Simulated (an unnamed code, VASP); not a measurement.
# Mg2Se: VASP beside the unnamed code

File INCAR:

```
SYSTEM = Mg2Se
  PREC = Accurate
  ENCUT = 520
  EDIFF = 1E-6
  ISMEAR = 0
  SIGMA = 0.1
  LREAL = .False.
  LASPH = .True.
  NELM = 80
  ALGO = Normal
  ISIF = 2
  LWAVE = .False.
  LCHARG = .False.
  GGA = PE
  NBANDS = 12
```

The input KPOINTS:

```
Automatic mesh
0
Gamma
  6 6 6
  0 0 0
```

POSCAR

```
Mg2Se
1.0
   -2.1674903560      2.1674903560      3.5549070621
    2.1674903560     -2.1674903560      3.5549070621
    2.1674903560      2.1674903560     -3.5549070621
Mg Se
2 1
Direct
    0.5930000000      0.5930000000      0.0000000000
    0.4070000000      0.4070000000      0.0000000000
    0.0000000000      0.0000000000      0.0000000000
```

Input for the unnamed code:

```yaml
crystal:
  lattice:
    - [-2.167490356, 2.167490356, 3.5549070621]
    - [2.167490356, -2.167490356, 3.5549070621]
    - [2.167490356, 2.167490356, -3.5549070621]
  atoms:
    - { symbol: Mg, position: [0.593, 0.593, 0.0] }
    - { symbol: Mg, position: [0.407, 0.407, 0.0] }
    - { symbol: Se, position: [0.0, 0.0, 0.0] }
basis:
  ecutwfc: 420
kpoints:
  mp_grid: { grid: [6, 6, 6] }
hamiltonian:
  xc: pbe
scf:
  occupations: { method: gaussian, width: 0.1 }
  lower_state_search: "off"
output:
  forces: true
  stress: true
  eigenvalues: true
```

Alike in both runs: task single point; functional PBE; k mesh 6 × 6 × 6; occupations gaussian, width 0.1 eV; no spin polarisation.

|  | VASP | unnamed code |
| --- | --- | --- |
| version | VASP 6.6.1 | unnamed code |
| potentials or method | VASP PAW PBE potentials, release 64 (Mg, Se) | scalar-relativistic, plane waves, PAW |
| plane-wave cutoff (eV) | 520 | 420 |
| valence electrons in the cell | 10 | 36 |

|  | VASP | unnamed code | unnamed code less VASP |
| --- | --- | --- | --- |
| gap on the k mesh at the Fermi level (eV) | 0.16 | 0.14 | -0.020 |
| least direct gap on the mesh (eV) | 0.16 | 0.15 | -0.007 |
| pressure (GPa) | 20.4 | 33.1 | +12.77 |
| traceless stress, the component that is largest in VASP (GPa) | 47.71 | 72.46 | +24.753 |
| rms of the force components (eV/Å) | 10.822 | 16.380 | +5.5573 |

Atom by atom the forces differ by 5.557 eV/Å (rms over components). The functional is the same, so the differences come from potentials, cutoffs and numerics. VASP's potentials hold 10 valence electrons a cell and the unnamed code's 36, so a difference there can come from the potentials and not from the codes.

Run times:

|  | VASP | unnamed code |
| --- | --- | --- |
| wall time | not given | 3.4 s |
| run on | 1 core | 1 thread |
| processor | Intel Xeon Platinum 8488C (Sapphire Rapids) | Arm Neoverse V1 |
| launch command | `mpirun -np 1 vasp_std > vasp.out` | `dft run input.yaml --threads 1 --pin off --max-ram 2560MiB --backend cpu --events-out ev --progress --plain --runs-dir out` |

Each run was timed once on a shared host, so it is rough. A time includes anything else that the run computed. The unnamed code was a development build.
